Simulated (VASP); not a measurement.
The system is Lu.

```
CELL_PARAMETERS angstrom
3.20283 0.00000 0.00000
0.00000 3.20283 0.00000
0.00000 0.00000 3.20283
ATOMIC_POSITIONS crystal
Lu 0.00000 0.00000 0.00000
```

This isn't the form of Lu at room conditions, which is hcp.

Program: VASP 6.6.1. Alike in all runs: task single point; potentials or basis VASP PAW PBE potentials, release 64 (Lu); no spin polarisation; cell as given; k mesh 13 × 13 × 13; cutoff (eV) 520; smearing fermi-dirac 0.03 eV.

Task: Order these runs on this cell by their pressure, lowest first.
A. level LDA
B. level PBE
C. level PBEsol

Result: A (-4.2 GPa), C (-2.0 GPa), B (0.1 GPa).

Caveats: the PAW data sets were made with another functional, which shifts forces and pressure a little (at least some runs); the cell stands under tension (at least some runs).

Wall times: LDA single point, 18 s; PBEsol single point, 19 s; PBE single point, 25 s. They ran on one MPI rank of Intel Xeon Platinum 8375C (Ice Lake). The times give a sense of scale, and aren't a controlled comparison. The hosts were shared with other jobs.
